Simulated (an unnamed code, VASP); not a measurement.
**Fe3CoGe4: VASP beside the unnamed code**

```xyz
8
Lattice="3.2940 1.9018 2.6904 -3.2940 1.9018 2.6904 0.0000 -3.8036 2.6904" Properties=species:S:1:pos:R:3 pbc="T T T"
Ge    2.2325    0.6065    3.6122
Ge   -0.5910   -2.2366    3.6122
Ge    0.0000    0.0000    5.3114
Ge   -1.6415    1.6302    3.6122
Fe   -2.4176   -0.5158    4.3961
Fe    0.7621    2.3516    4.3961
Fe    1.6555   -1.8358    4.3961
Co    0.0000    0.0000    2.9486
```

Alike in both runs: task single point; functional PBE; k mesh 6 × 6 × 6; occupations gaussian, width 0.1 eV; collinear spin.

```csv
,VASP,unnamed code
version,VASP 6.6.1,unnamed code
potentials or method,"VASP PAW PBE potentials, release 64 (Ge_d, Fe, Co)","scalar-relativistic, plane waves, PAW"
plane-wave cutoff (eV),520,420
valence electrons in the cell,89,121
```

|  | VASP | unnamed code | unnamed code less VASP |
| --- | --- | --- | --- |
| gap on the k mesh at the Fermi level (eV) | none | none | - |
| pressure (GPa) | 0.1 | -0.1 | -0.19 |
| rms of the force components (eV/Å) | 0.008 | 0.003 | -0.0050 |
| net moment per atom (μB) | 0.40 | 0.40 | 0.000 |
| size of the moment on the site where the two differ most (μB) | 0.07 | 0.04 | -0.022 |

Site moments also hang on the region over which each program counts them. Atom by atom the forces differ by 0.008 eV/Å (rms over components). A gap of «none» marks a metal or a gap that the smearing closes. With one functional, cell and mesh, what is left measures potentials, basis and numerics. VASP's potentials hold 89 valence electrons a cell and the unnamed code's 121, so a difference there can come from the potentials and not from the codes.

Time and hardware:

|  | VASP | unnamed code |
| --- | --- | --- |
| wall time | not given | 35 s |
| run on | 1 core | 4 threads |
| processor | Intel Xeon Platinum 8488C (Sapphire Rapids) | Intel Xeon Platinum 8375C (Ice Lake) |
| launch command | `mpirun -np 1 vasp_std > vasp.out` | `dft run input.yaml --threads 4 --pin off --max-ram 8192MiB --backend cpu --events-out ev --progress --plain --runs-dir out` |

Each time is that of a single run on a shared host, so it is rough. A run may also have computed things that aren't shown. The unnamed code was a development build.
